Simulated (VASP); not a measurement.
# BeS: single point with PBE

Crystal: BeS.

```
Be S
1.0
     0.00000    2.43817    2.43817
     2.43817    2.43817    0.00000
    -2.43817    4.87633   -2.43817
Be S
2 2
Cartesian
  -1.2191 3.6572 -1.2191
  1.2191 3.6572 1.2191
  0.0000 0.0000 0.0000
  0.0000 4.8763 0.0000
```

```yaml
Program: VASP 6.6.1
Task: single point
Functional: PBE
Potentials_or_basis: VASP PAW PBE potentials, release 64 (Be, S)
Cutoff: 520 eV
k_mesh: 6 × 6 × 6
Occupations: gaussian, width 0.1 eV
Spin: no spin polarisation
```

| Item | Value |
| --- | --- |
| Pressure | 0.0 GPa |
| Band gap on the k mesh | 3.15 eV |

Levels at points of the mesh, in eV from the valence-band top:
```tsv
k point	band 6	band 7	band 8	band 9	band 10	band 11
(0.00, 0.00, 0.00)	0.00	0.00	0.00	5.42	5.68	5.68
(0.50, 0.00, 0.00)	-2.85	-1.92	-1.92	4.75	4.75	7.75
(0.50, 0.50, 0.00)	-2.59	-1.01	-1.01	3.15	4.93	5.42
(0.00, 0.00, 0.50)	-0.58	-0.58	-0.58	5.51	5.51	6.56
```

Run time: 76 s on 1 thread of AMD EPYC 7R13 (shared host), peak memory 0.16 GiB.

A k mesh can miss the band edges. Expect the measured gap to be larger: semilocal functionals such as PBE lack the derivative discontinuity.
